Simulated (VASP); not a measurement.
Write the native input for VASP 6.6.1 that does the following.

- Task: single point
- Functional: PBEsol
- Potentials or basis: VASP PAW PBE potentials, release 64 (Fe)
- Cutoff: 520 eV
- k mesh: 11 × 11 × 15
- Occupations: fermi-dirac, width 0.1 eV
- Spin: no spin polarisation
- Dipole correction: no
- Further INCAR settings: ALGO = Normal; EDIFF = 1e-07; NBANDS = 19

The structure of Fe lies in POSCAR:

```
Fe
1.0
    3.8596260598      0.0000000000      0.0000000000
   -1.9298130299      3.3425342169      0.0000000000
    0.0000000000      0.0000000000      2.4244893487
Fe
3
Direct
    1.0000000000      1.0000000000      0.0000000000
    0.3333333333      0.6666666667      0.5000000000
    0.6666666667      0.3333333333      0.5000000000
```

This isn't the form of Fe at room conditions, which is bcc.

The input as run:

INCAR

```
SYSTEM = Fe
PREC = Accurate
ENCUT = 520
EDIFF = 1E-7
ISMEAR = -1
SIGMA = 0.1
LREAL = .FALSE.
LASPH = .TRUE.
NELM = 100
ALGO = Normal
ISIF = 2
LWAVE = .FALSE.
LCHARG = .FALSE.
GGA = PS
NBANDS = 19
```

KPOINTS

```
regular mesh
0
G
  11 11 15
  0 0 0
```

Potentials or basis: VASP PAW PBE potentials, release 64 (Fe).

Launch:

```sh
$ cat potpaw_PBE.64/Fe/POTCAR > POTCAR
$ mpirun -np 1 vasp_std > vasp.out
```

It gave:

| Property | Result |
| --- | --- |
| Pressure | -11.4 GPa |
| Band gap on the k mesh | zero (bands 12 and 13 overlap by 1.41 eV) |

Caveat: the cell stands under tension; the PAW data sets were made with another functional, which shifts forces and pressure a little; the run has no spin polarisation.

Run time: 2.6 min on 1 thread of Intel Xeon 8259CL (shared host), peak memory 0.19 GiB.
